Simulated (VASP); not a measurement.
A run of VASP 6.6.1 is set up as follows.

The input INCAR:

```
PREC = Accurate
ENCUT = 520
EDIFF = 1E-7
ISMEAR = -1
SIGMA = 0.1
LREAL = False
LASPH = True
NELM = 100
ALGO = Normal
ISIF = 2
LWAVE = False
LCHARG = True
GGA = B5
ALDAX = 1.0
AGGAX = 1.0
AGGAC = 1.0
ALDAC = 0.0
LELF = True
LVHAR = True
NBANDS = 24
```

Contents of KPOINTS:

```
regular mesh
0
Gamma
  15 15 4
```

The input POSCAR:

```
Os
1.0
    2.8907808157      0.0000000000      0.0000000000
   -1.4453904079      2.5034896232      0.0000000000
    0.0000000000      0.0000000000      9.2677878712
Os
4
Direct
    0.0000000000      1.0000000000      0.0000000000
    1.0000000000      1.0000000000      0.5000000000
    0.3333333333      0.6666666667      0.2500000000
    0.6666666667      0.3333333333      0.7500000000
```

Potentials or basis: VASP PAW PBE potentials, release 64 (Os).

Launch:

```sh
$ cat potpaw_PBE.64/Os/POTCAR > POTCAR
$ mpirun -np 1 vasp_std > vasp.out
```

Q: Estimate the band gap on the k mesh.

A: Zero (bands 16 and 17 overlap by 2.67 eV).

Q: Predict the pressure.

A: -27.8 GPa.

Stress tensor (GPa, compression positive):
```
-27.68   0.00   0.00
  0.00 -27.68   0.00
  0.00   0.00 -27.91
```

Caveat: the cell stands under tension; the PAW data sets were made with another functional, which shifts forces and pressure a little; spin-orbit coupling is left out, which moves the levels of the heavy elements.

Time and hardware: the BLYP single point behind this (4 atoms in its input) took 3.5 min of wall time on one MPI rank of AMD EPYC 7R13. The host was shared with other jobs, which can slow a run.
